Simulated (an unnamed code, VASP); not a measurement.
**One calculation of SnO2, two programs**

```
CELL_PARAMETERS angstrom
-1.98611 1.98611 5.09017
1.98611 -1.98611 5.09017
1.98611 1.98611 -5.09017
ATOMIC_POSITIONS crystal
Sn 0.74985 0.25110 0.50094
Sn 0.99985 0.00110 0.00094
O 0.79682 0.78756 0.99038
O 0.95282 0.44356 0.49038
O 0.20431 0.20431 0.00261
O 0.54830 0.04830 0.50261
```

Change from the starting cell: mode 15 (584.0 1/cm) frozen in, largest displacement +0.037 Å.

Alike in both runs: task single point; functional LDA; k mesh 10 × 10 × 10; occupations gaussian, width 0.05 eV; no spin polarisation.

|  | VASP | unnamed code |
| --- | --- | --- |
| version | VASP 6.6.1 | unnamed code |
| potentials or method | VASP PAW LDA potentials, release 64 (Sn_d, O) | scalar-relativistic, plane waves, PAW |
| plane-wave cutoff (eV) | 520 | 420 |
| valence electrons in the cell | 52 | 52 |

VASP gave:

```
gap on the k mesh at the Fermi level (eV)                     : 1.77
least direct gap on the mesh (eV)                             : 2.16
pressure (GPa)                                                : 1.2
traceless stress, the component that is largest in VASP (GPa) : -0.33
rms of the force components (eV/Å)                            : 0.352
```

**Question.** Which values does the unnamed code return?

**Answer.** gap on the k mesh at the Fermi level (eV): 1.74; least direct gap on the mesh (eV): 2.13; pressure (GPa): 0.3; traceless stress, the component that is largest in VASP (GPa): -0.22; rms of the force components (eV/Å): 0.339.

LDA's correlation is that of Perdew and Zunger in VASP and of Perdew and Wang (1992) in the unnamed code. Atom by atom the forces differ by 0.022 eV/Å (rms over components).

Run times:

|  | VASP | unnamed code |
| --- | --- | --- |
| wall time | not given | 16 s |
| run on | 1 core | 2 threads |
| processor | Intel Xeon Platinum 8488C (Sapphire Rapids) | virtual AMD Turin (Zen 5) |
| launch command | `mpirun -np 1 vasp_std > vasp.out` | `dft run input.yaml --threads 2 --pin off --max-ram 5120MiB --backend cpu --events-out ev --progress --plain --runs-dir out` |

Each time is that of a single run on a host shared with other jobs, which can slow it. A run may also have computed things that aren't shown. The unnamed code was a development build. These times show the scale of the cost.
